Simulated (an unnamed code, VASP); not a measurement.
Two plane-wave programs on Cu3O2

The input INCAR:

```
  ALGO = Normal
  EDIFF = 1E-7
  ENCUT = 520
  ISIF = 2
  ISMEAR = 0
  LASPH = T
  LCHARG = F
  LREAL = F
  LWAVE = F
  NBANDS = 30
  NELM = 60
  PREC = Accurate
  SIGMA = 0.15
```

KPOINTS

```
k-points
0
Gamma
  14 14 14
```

The input POSCAR:

```
Cu3O2
1.0
   -1.9941000000      1.9941000000      3.7799000000
    1.9941000000     -1.9941000000      3.7799000000
    1.9941000000      1.9941000000     -3.7799000000
Cu O
3 2
Direct
    0.2500000000      0.7500000000      0.5000000000
    0.7500000000      0.2500000000      0.5000000000
    0.0000000000      0.0000000000      0.0000000000
    0.0000000000      0.5000000000      0.5000000000
    0.5000000000      0.0000000000      0.5000000000
```

Input for the unnamed code:

```yaml
crystal:
  lattice:
    - [-1.9941, 1.9941, 3.7799]
    - [1.9941, -1.9941, 3.7799]
    - [1.9941, 1.9941, -3.7799]
  atoms:
    - { symbol: Cu, position: [0.25, 0.75, 0.5] }
    - { symbol: Cu, position: [0.75, 0.25, 0.5] }
    - { symbol: Cu, position: [0.0, 0.0, 0.0] }
    - { symbol: O, position: [0.0, 0.5, 0.5] }
    - { symbol: O, position: [0.5, 0.0, 0.5] }
basis:
  ecutwfc: 520.0
kpoints:
  mp_grid: { grid: [14, 14, 14] }
hamiltonian:
  xc: lda
  pseudopotentials: { kind: paw, paw: { folder: soft_1 } }
scf:
  occupations: { method: gaussian, width: 0.15 }
output:
  forces: true
  stress: true
  eigenvalues: true
```

Alike in both runs: task single point; functional LDA; k mesh 14 × 14 × 14; occupations gaussian, width 0.15 eV; no spin polarisation.

```csv
,VASP,unnamed code
version,VASP 6.6.1,unnamed code
potentials or method,"VASP PAW LDA potentials, release 64 (Cu, O)","scalar-relativistic, plane waves, PAW"
plane-wave cutoff (eV),520,520
valence electrons in the cell,45,69
```

VASP gave:

| Quantity | Value |
| --- | --- |
| gap on the k mesh at the Fermi level (eV) | none |
| pressure (GPa) | -13.8 |
| traceless stress, the component that is largest in VASP (GPa) | -11.51 |

Q: What did the unnamed code give for the same quantities?

A: gap on the k mesh at the Fermi level (eV): none; pressure (GPa): -14.7; traceless stress, the component that is largest in VASP (GPa): -12.14.

The unnamed code warns that its potentials were made for another functional, while VASP's fit it. LDA's correlation is that of Perdew and Zunger in VASP and of Perdew and Wang (1992) in the unnamed code. A gap of «none» marks a metal or a gap that the smearing closes. VASP's potentials hold 45 valence electrons a cell and the unnamed code's 69, so a difference there can come from the potentials and not from the codes.

Run times:

- unnamed code: 28 s of wall time on 4 threads of an Arm Neoverse N1, started by `dft run input.yaml --threads 4 --pin off --max-ram 8192MiB --backend cpu --events-out ev --progress --plain --runs-dir out`.

Each time is that of a single run on a shared host, so it is rough. A time includes anything else that the run computed. The unnamed code was a development build. These times show the scale of the cost.
